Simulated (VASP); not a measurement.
# Ta (Fm-3m) in VASP: further runs

Ta is run at these levels: PBE; tasks: single point.

Program: VASP 6.6.1. These are calculated values, not measurements. Logs are shortened: lines on timing, memory, paths and dates and some standing lists are left out, and cuts for length are marked.

**1. The cell of the first run**

Symmetry: Fm-3m, No. 225, cubic system. Conventional cell: a = 4.223 Å, b = 4.223 Å, c = 4.223 Å, α = 90.00°, β = 90.00°, γ = 90.00°. Within 3.9 Å of Ta (site symmetry m-3m) lie 12 Ta at 2.99 Å.

This isn't the form of Ta at room conditions, which is bcc.

**2. Single point, PBE (18.83 Å³/atom)**

INCAR

```
PREC = Accurate ; ENCUT = 500
EDIFF = 1E-6 ; ISMEAR = 0
SIGMA = 0.05 ; LREAL = False
LASPH = True ; NELM = 120
ALGO = Normal ; ISIF = 2
LWAVE = False ; LCHARG = False
GGA = PE ; NBANDS = 12
GGA_COMPAT = False
```

KPOINTS

```
Automatic mesh
0
Gamma
  18 18 18
```

POSCAR

```
Ta
1.0
    0.0000000000      2.1115121932      2.1115121932
    2.1115121932      0.0000000000      2.1115121932
    2.1115121932      2.1115121932      0.0000000000
Ta
1
Direct
    0.0000000000      0.0000000000      0.0000000000
```

Potentials or basis: VASP PAW PBE potentials, release 64 (Ta_pv).

Command:

```
$ cat potpaw_PBE.64/Ta_pv/POTCAR > POTCAR
$ mpirun -np 1 vasp_std > vasp.out
```

OUTCAR:

```text
PREC = Accurate
   ENCUT = 500
   EDIFF = 1E-6
   ISMEAR = 0
   LREAL = False
   LASPH = True
   NELM = 120
   ISIF = 2
   GGA = PE

 ion  position               nearest neighbor table
   1  0.000  0.000  0.000-

  LATTYP: Found a face centered cubic cell.
 ALAT       =     4.2230243864

  Lattice vectors:

 A1 = (   0.0000000000,   2.1115121932,   2.1115121932)
 A2 = (   2.1115121932,   0.0000000000,   2.1115121932)
 A3 = (   2.1115121932,   2.1115121932,   0.0000000000)

Analysis of symmetry for initial positions (statically):
=====================================================================
 Subroutine PRICEL returns:
 Original cell was already a primitive cell.

 Routine SETGRP: Setting up the symmetry group for a
 face centered cubic supercell.

 Subroutine GETGRP returns: Found 48 space group operations
 (whereof 48 operations were pure point group operations)
 out of a pool of 48 trial point group operations.

The static configuration has the point symmetry O_h .

Analysis of symmetry for dynamics (positions and initial velocities):
=====================================================================
 Subroutine PRICEL returns:
 Original cell was already a primitive cell.

 Routine SETGRP: Setting up the symmetry group for a
 face centered cubic supercell.

 Subroutine GETGRP returns: Found 48 space group operations
 (whereof 48 operations were pure point group operations)
 out of a pool of 48 trial point group operations.

The dynamic configuration has the point symmetry O_h .

 Subroutine INISYM returns: Found 48 space group operations
 (whereof 48 operations are pure point group operations),
 and found     1 'primitive' translations

----------------------------------------------------------------------------------------

                                     Primitive cell

  volume of cell :      18.8283

  direct lattice vectors                    reciprocal lattice vectors
     0.000000000  2.111512193  2.111512193    -0.236797117  0.236797117  0.236797117
     2.111512193  0.000000000  2.111512193     0.236797117 -0.236797117  0.236797117
     2.111512193  2.111512193  0.000000000     0.236797117  0.236797117 -0.236797117

  length of vectors
     2.986129181  2.986129181  2.986129181     0.410144638  0.410144638  0.410144638

  position of ions in fractional coordinates (direct lattice)
     0.000000000  0.000000000  0.000000000

  ion indices of the primitive-cell ions
   primitive index   ion index
                 1           1

----------------------------------------------------------------------------------------

 KPOINTS: Automatic mesh

Automatic generation of k-mesh.
 Grid dimensions read from file:
 generate k-points for:   18   18   18

 Generating k-lattice:

  Cartesian coordinates                     Fractional coordinates (reciprocal lattice)
    -0.013155395  0.013155395  0.013155395     0.055555556  0.000000000  0.000000000
     0.013155395 -0.013155395  0.013155395     0.000000000  0.055555556  0.000000000
     0.013155395  0.013155395 -0.013155395     0.000000000  0.000000000  0.055555556

  Length of vectors
     0.022785813  0.022785813  0.022785813

  Shift w.r.t. Gamma in fractional coordinates (k-lattice)
     0.000000000  0.000000000  0.000000000

 Subroutine IBZKPT returns following result:
 ===========================================

 Found    195 irreducible k-points:

 Following reciprocal coordinates:
            Coordinates               Weight
  0.000000  0.000000  0.000000      1.000000
  0.055556  0.000000  0.000000      8.000000
  0.111111  0.000000  0.000000      8.000000
  0.166667  0.000000  0.000000      8.000000
  0.222222  0.000000  0.000000      8.000000
  0.277778  0.000000  0.000000      8.000000
[... 16 lines left out ...]
 -0.277778  0.055556  0.000000     24.000000
 -0.222222  0.055556  0.000000     24.000000
 [... further k-points ...]
   k-points           NKPTS =    195   k-points in BZ     NKDIM =    195   number of bands    NBANDS=     12
   number of dos      NEDOS =    301   number of ions     NIONS =      1
   total plane-waves  NPLWV =  13824
   dimension x,y,z NGX =    24 NGY =   24 NGZ =   24
   dimension x,y,z NGXF=    48 NGYF=   48 NGZF=   48
   ions per type =               1
   NGX,Y,Z   is equivalent  to a cutoff of  13.36, 13.36, 13.36 a.u.
   NGXF,Y,Z  is equivalent  to a cutoff of  26.72, 26.72, 26.72 a.u.
 SYSTEM =  unknown system
   PREC   = accura    normal or accurate (medium, high low for compatibility)
   ISTART =      0    job   : 0-new  1-cont  2-samecut
   ICHARG =      2    charge: 1-file 2-atom 10-const
   ISPIN  =      1    spin polarized calculation?
   LNONCOLLINEAR =      F non collinear calculations
   LSORBIT =      F    spin-orbit coupling
   LASPH  =      T    aspherical Exc in radial PAW
   ENCUT  =  500.0 eV  36.75 Ry    6.06 a.u.   5.44  5.44  5.44*2*pi/ulx,y,z
   NELM   =    120;   NELMIN=  2; NELMDL= -5     # of ELM steps
   EDIFF  = 0.1E-05   stopping-criterion for ELM
   LREAL  =      F    real-space projection
   EDIFFG = 0.1E-04   stopping-criterion for IOM
   NSW    =      0    number of steps for IOM
   IBRION =     -1    ionic relax: 0-MD 1-quasi-New 2-CG
   NFREE  =      0    steps in history (QN), initial steepest desc. (CG)
   ISIF   =      2    stress and relaxation
   ISYM   =      2    0-nonsym 1-usesym 2-fastsym
   POTIM  = 0.5000    time-step for ionic-motion
   TEBEG  =    0.0;   TEEND  =   0.0 temperature during run
   PSTRESS=    0.0 pullay stress
   NELECT =      11.0000    total number of electrons
   NUPDOWN=      -1.0000    fix difference up-down
   EMIN   =  10.00;   EMAX   =-10.00  energy-range for DOS
   EFERMI =   0.00;   METHOD = LEGACY
   ISMEAR =     0;   SIGMA  =   0.05  broadening in eV -4-tet -1-fermi 0-gaus
   EFERMI_NEDOS =   21; number of points for ismear=-14 and -15
   IALGO  =     38    algorithm
   IMIX   =      4    mixing-type and parameters
     AMIX     =   0.40;   BMIX     =  1.00
     AMIX_MAG =   1.60;   BMIX_MAG =  1.00
  volume/ion in A,a.u.               =      18.83       127.06
  Fermi-wavevector in a.u.,A,eV,Ry     =   1.368576  2.586233 25.483702  1.872999
  Thomas-Fermi vector in A             =   2.494527
   LORBIT       =      0    0 simple, 1 ext, 2 COOP (PROOUT), +10 PAW based schemes
   GGA     = PE    functional components
   LHFCALC =     F    Hartree Fock is set to
   AEXX    =    0.0000 exact exchange contribution
   IVDW    =     0    specifies the selected vdW correction
   LEPSILON=     F    determine dielectric tensor
   LRPA    =     F    only Hartree local field effects (RPA)
 non-spin polarized calculation
 Gauss-broadening in eV      SIGMA  =   0.05
  energy-cutoff  :      500.00
  volume of cell :       18.83
 maximum number of plane-waves:       531
 NGX is ok and might be reduce to    24

 number of electron      11.0000001 magnetization

 Free energy of the ion-electron system (eV)
  ---------------------------------------------------
  ext. energy  EPLUGINS =         0.00000000
  ---------------------------------------------------
  free energy    TOTEN  =       -11.57299734 eV

  energy without entropy =      -11.57116022  energy(sigma->0) =      -11.57207878

 E-fermi :   5.4975     XC(G=0): -12.3968

 val. band max:        5.4909172894   @ k =   0.5000   0.1667   0.0000
 cond. band min:       5.5118280202   @ k =  -0.1667   0.2222   0.0556
 fundamental gap:      0.0209107308
 Fermi energy:         5.4974834876

 k-point     1 :       0.0000    0.0000    0.0000
  band No.  band energies     occupation
      1     -28.1400      2.00000
      2     -28.1400      2.00000
      3     -28.1400      2.00000
      4      -2.6147      2.00000
      5       5.9481      0.00000
      6       5.9481      0.00000
      7       5.9481      0.00000
      8       8.9339      0.00000
      9       8.9339      0.00000
     10      17.9559      0.00000
     11      19.6209      0.00000
     12      22.8004      0.00000

 k-point     2 :       0.0556    0.0000    0.0000
  band No.  band energies     occupation
      1     -28.1725      2.00000
      2     -28.1440      2.00000
      3     -28.1440      2.00000
      4      -2.4908      2.00000
      5       5.8395      0.00000
      6       6.0076      0.00000
      7       6.0076      0.00000
      8       8.8750      0.00000
      9       8.8750      0.00000
     10      18.2177      0.00000
     11      19.6211      0.00000
     12      22.1387      0.00000

 k-point     3 :       0.1111    0.0000    0.0000
  band No.  band energies     occupation
      1     -28.2653      2.00000
      2     -28.1559      2.00000
      3     -28.1559      2.00000
      4      -2.1312      2.00000
      5       5.5565      0.09500
      6       6.1627      0.00000
      7       6.1627      0.00000
      8       8.7412      0.00000
      9       8.7412      0.00000
     10      18.9147      0.00000
     11      19.6201      0.00000
     12      20.9899      0.00000
[... 286 lines left out ...]
 k-point    23 :      -0.2778    0.0556    0.0000
  band No.  band energies     occupation
      1     -28.8008      2.00000
      2     -28.2616      2.00000
      3     -28.2169      2.00000
      4       0.1239      2.00000
      5       4.7211      2.00000
      6       6.1240      0.00000
      7       6.3016      0.00000
      8       8.9701      0.00000
      9       9.9782      0.00000
     10      17.5005      0.00000
     11      19.6206      0.00000
     12      21.2910      0.00000

 k-point    24 :      -0.2222    0.0556    0.0000
  band No.  band energies     occupation
      1     -28.6341      2.00000
      2     -28.2375      2.00000
      3     -28.1930      2.00000
      4      -0.5502      2.00000
      5       4.7574      2.00000
      6       6.3078      0.00000
      7       6.4709      0.00000
      8       8.4398      0.00000
      9       9.4131      0.00000
     10      18.3503      0.00000
     11      19.6227      0.00000
     12      21.6924      0.00000

 [... further k-points ...]

------------------------ aborting loop because EDIFF is reached ----------------------------------------

  FORCE on cell =-STRESS in cart. coord.  units (eV):
  Direction    XX          YY          ZZ          XY          YZ          ZX
  --------------------------------------------------------------------------------------
  -------------------------------------------------------------------------------------
  Total        0.0086728      0.0086728      0.0086728      0.0000000      0.0000000      0.0000000
  in kB        0.7380031      0.7380031      0.7380031      0.0000000      0.0000000      0.0000000
  external PRESSURE =       0.7380031 kB  Pullay stress =       0.0000000 kB

 VOLUME and BASIS-vectors are now :
 -----------------------------------------------------------------------------
  energy-cutoff  :      500.00
  volume of cell :       18.83
      direct lattice vectors                 reciprocal lattice vectors
     0.000000000  2.111512193  2.111512193    -0.236797117  0.236797117  0.236797117
     2.111512193  0.000000000  2.111512193     0.236797117 -0.236797117  0.236797117
     2.111512193  2.111512193  0.000000000     0.236797117  0.236797117 -0.236797117

 POSITION                                       TOTAL-FORCE (eV/Angst)
 -----------------------------------------------------------------------------------
      0.00000      0.00000      0.00000         0.000000      0.000000      0.000000
 -----------------------------------------------------------------------------------
    total drift:                               -0.000000      0.000000     -0.000000

  FREE ENERGIE OF THE ION-ELECTRON SYSTEM (eV)
  ---------------------------------------------------
  free  energy   TOTEN  =       -11.5729973389 eV

  energy  without entropy=      -11.5711602234  energy(sigma->0) =      -11.57207878
```

Run time: 20 s. Hardware: 1 thread of Intel Xeon 8481C, shared host; peak memory 0.17 GiB.

What came out:

* Free energy: -11.5730 eV
* Pressure: 0.1 GPa
* Band gap on the k mesh: zero (an odd number of electrons rules out a gap without spin polarisation)

Levels at points of the mesh, in eV from the Fermi level:
```csv
k point,band 1,band 2,band 3,band 4,band 5,band 6,band 7,band 8,band 9,band 10
"(0.00, 0.00, 0.00)",-33.64,-33.64,-33.64,-8.11,0.45,0.45,0.45,3.44,3.44,12.46
"(0.50, 0.00, 0.00)",-34.64,-33.77,-33.77,-4.60,0.23,0.23,0.67,5.76,5.76,9.97
"(0.50, 0.50, 0.00)",-34.58,-34.00,-34.00,-4.37,-3.32,2.87,5.75,6.44,6.44,11.04
```

Caveat: spin-orbit coupling is left out, which moves the levels of the heavy elements.

**3. Single point, PBE (19.06 Å³/atom)**

This run uses another cell than the first one, of 19.06 Å³/atom.

INCAR

```
SYSTEM = Ta
PREC = Accurate
ENCUT = 500
EDIFF = 1E-6
ISMEAR = 0
SIGMA = 0.05
LREAL = .FALSE.
LASPH = .TRUE.
NELM = 120
ALGO = Normal
ISIF = 2
LWAVE = .FALSE.
LCHARG = .TRUE.
GGA = PE
LELF = .TRUE.
LVHAR = .TRUE.
NBANDS = 12
GGA_COMPAT = .FALSE.
```

KPOINTS

```
regular mesh
0
G
  18 18 18
  0 0 0
```

POSCAR

```
Ta
1.0
    0.0000000000      2.1200926226      2.1200926226
    2.1200926226      0.0000000000      2.1200926226
    2.1200926226      2.1200926226      0.0000000000
Ta
1
Direct
    0.0000000000      0.0000000000      0.0000000000
```

Potentials or basis: VASP PAW PBE potentials, release 64 (Ta_pv).

Command:

```
$ cat potpaw_PBE.64/Ta_pv/POTCAR > POTCAR
$ mpirun -np 1 vasp_std > vasp.out
```

OUTCAR:

```text
SYSTEM = Ta
   PREC = Accurate
   ENCUT = 500
   EDIFF = 1E-6
   ISMEAR = 0
   LREAL = .FALSE.
   LASPH = .TRUE.
   NELM = 120
   ISIF = 2
   GGA = PE

 ion  position               nearest neighbor table
   1  0.000  0.000  0.000-

  LATTYP: Found a face centered cubic cell.
 ALAT       =     4.2401852452

  Lattice vectors:

 A1 = (   0.0000000000,   2.1200926226,   2.1200926226)
 A2 = (   2.1200926226,   0.0000000000,   2.1200926226)
 A3 = (   2.1200926226,   2.1200926226,   0.0000000000)

[... 538 lines left out ...]
     12      21.4591      0.00000

 [... further k-points ...]

------------------------ aborting loop because EDIFF is reached ----------------------------------------

  FORCE on cell =-STRESS in cart. coord.  units (eV):
  Direction    XX          YY          ZZ          XY          YZ          ZX
  --------------------------------------------------------------------------------------
  -------------------------------------------------------------------------------------
  Total       -0.2625437     -0.2625437     -0.2625437      0.0000000      0.0000000      0.0000000
  in kB      -22.0707784    -22.0707784    -22.0707784      0.0000000      0.0000000      0.0000000
  external PRESSURE =     -22.0707784 kB  Pullay stress =       0.0000000 kB

 VOLUME and BASIS-vectors are now :
 -----------------------------------------------------------------------------
  energy-cutoff  :      500.00
  volume of cell :       19.06
      direct lattice vectors                 reciprocal lattice vectors
     0.000000000  2.120092623  2.120092623    -0.235838753  0.235838753  0.235838753
     2.120092623  0.000000000  2.120092623     0.235838753 -0.235838753  0.235838753
     2.120092623  2.120092623  0.000000000     0.235838753  0.235838753 -0.235838753

 POSITION                                       TOTAL-FORCE (eV/Angst)
 -----------------------------------------------------------------------------------
      0.00000      0.00000      0.00000         0.000000      0.000000      0.000000
 -----------------------------------------------------------------------------------
    total drift:                               -0.000000      0.000000      0.000000

  FREE ENERGIE OF THE ION-ELECTRON SYSTEM (eV)
  ---------------------------------------------------
  free  energy   TOTEN  =       -11.5715150565 eV

  energy  without entropy=      -11.5697861481  energy(sigma->0) =      -11.57065060
```

OSZICAR:

```text
N       E                     dE             d eps       ncg     rms          rms(c)
DAV:   1     0.596249459178E+02    0.59625E+02   -0.60137E+03  4688   0.844E+02
DAV:   2    -0.110793480828E+02   -0.70704E+02   -0.68958E+02  5192   0.238E+02
DAV:   3    -0.120887627119E+02   -0.10094E+01   -0.10025E+01  5716   0.270E+01
DAV:   4    -0.120918671327E+02   -0.31044E-02   -0.31039E-02  5164   0.165E+00
DAV:   5    -0.120918784692E+02   -0.11336E-04   -0.11336E-04  5736   0.953E-02    0.120E+01
DAV:   6    -0.116937204686E+02    0.39816E+00   -0.31622E-01  5520   0.613E+00    0.572E+00
DAV:   7    -0.115721673352E+02    0.12155E+00   -0.35192E-01  5444   0.557E+00    0.385E-01
DAV:   8    -0.115716022789E+02    0.56506E-03   -0.15477E-02  5264   0.881E-01    0.183E-01
DAV:   9    -0.115715212886E+02    0.80990E-04   -0.24919E-04  5516   0.158E-01    0.255E-02
DAV:  10    -0.115715154998E+02    0.57888E-05   -0.97138E-06  5236   0.302E-02    0.856E-03
DAV:  11    -0.115715150565E+02    0.44329E-06   -0.92851E-07  3160   0.994E-03
   1 F= -.11571515E+02 E0= -.11570651E+02  d E =-.172891E-02
```

stdout:

```text
POSCAR found type information on POSCAR Ta
 POSCAR found :  1 types and       1 ions
 scaLAPACK will be used
 LDA part: xc-table for (Slater+PW92), standard interpolation
 POSCAR, INCAR and KPOINTS ok, starting setup
 FFT: planning ... GRIDC
 FFT: planning ... GRID_SOFT
 FFT: planning ... GRID
 WAVECAR not read
 entering main loop
```

Wall time 20 s (1 thread of Intel Xeon 8481C, shared host); peak memory 0.17 GiB.

Results:

| Property | Result |
| --- | --- |
| Free energy | -11.5715 eV |
| Pressure | -2.2 GPa |
| Band gap on the k mesh | zero (an odd number of electrons rules out a gap without spin polarisation) |

Caveat: spin-orbit coupling is left out, which moves the levels of the heavy elements.

The gap in the log of VASP goes by the Fermi energy; the results here count the filled bands.